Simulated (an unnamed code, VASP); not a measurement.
**C: VASP beside the unnamed code**

```
C
1.0
     0.00000    1.99532    1.70397
     1.59802    0.00000    1.70397
     1.59802    1.99532    0.00000
C
2
Cartesian
  1.5980 1.9953 1.7040
  2.3970 2.9930 2.5560
```

Change from the starting cell: strain +e along x and -e along y -0.1125, strain +e along z and -e/2 along x and y -0.0350.

Alike in both runs: task single point; functional LDA; k mesh 12 × 12 × 12; occupations gaussian, width 0.05 eV; no spin polarisation.

```csv
,VASP,unnamed code
version,VASP 6.6.1,unnamed code
potentials or method,"VASP PAW LDA potentials, release 64 (C), cutoff 520 eV","scalar-relativistic, plane waves, PAW"
valence electrons in the cell,8,8
```

```tsv
	VASP	unnamed code	unnamed code less VASP
gap on the k mesh at the Fermi level (eV)	0.65	0.67	+0.013
least direct gap on the mesh (eV)	3.38	3.38	-0.002
pressure (GPa)	9.0	7.4	-1.67
traceless stress, the component that is largest in VASP (GPa)	-142.28	-142.47	-0.186
```

LDA's correlation is that of Perdew and Zunger in VASP and of Perdew and Wang (1992) in the unnamed code.

Run times:

- unnamed code: 2 s of wall time on 1 thread of an Arm Neoverse V2, started by `dft run input.yaml --threads 1 --pin off --max-ram 2048MiB --backend cpu --events-out ev --progress --plain --runs-dir out`.

Each time is that of a single run on a host shared with other jobs, which can slow it. A time includes anything else that the run computed. The unnamed code was a development build. These times show the scale of the cost.
